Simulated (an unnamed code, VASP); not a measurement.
One calculation of SnSe, two programs

```
Sn Se
1.0
     0.00000    3.36398    3.36398
     3.36398    0.00000    3.36398
     3.36398    3.36398    0.00000
Sn Se
1 1
Cartesian
  0.0000 0.0000 0.0000
  1.6820 1.6820 1.6820
```

Alike in both runs: task single point; functional PBE-based global hybrid with a share of 0.75 of exact exchange; k mesh 4 × 4 × 4; occupations fermi-dirac, width 0.02 eV; no spin polarisation.

|  | VASP | unnamed code |
| --- | --- | --- |
| version | VASP 6.6.1 | unnamed code |
| potentials or method | VASP PAW PBE potentials, release 64 (Sn_d, Se) | plane waves |
| plane-wave cutoff (eV) | 520 | 420 |
| valence electrons in the cell | 20 | 30 |

|  | VASP | unnamed code | unnamed code less VASP |
| --- | --- | --- | --- |
| gap on the k mesh at the Fermi level (eV) | 3.22 | 3.06 | -0.155 |
| pressure (GPa) | -1.0 | -0.6 | +0.42 |

VASP's potentials were made for PBE, not for PBE-based global hybrid. VASP's potentials hold 20 valence electrons a cell and the unnamed code's 30, so a difference there can come from the potentials and not from the codes. The unnamed code's warnings: stress exchange threshold loose, stress scf threshold loose.

Time and hardware:

- unnamed code: 20 s of wall time on 4 threads of an Arm Neoverse N1, started by `dft run input.yaml --threads 4 --pin off --max-ram 3686MiB --backend cpu --events-out ev --progress --plain --runs-dir out`.

Each time is that of a single run on a host shared with other jobs, which can slow it. A time includes anything else that the run computed. The unnamed code was a development build. These times show the scale of the cost.
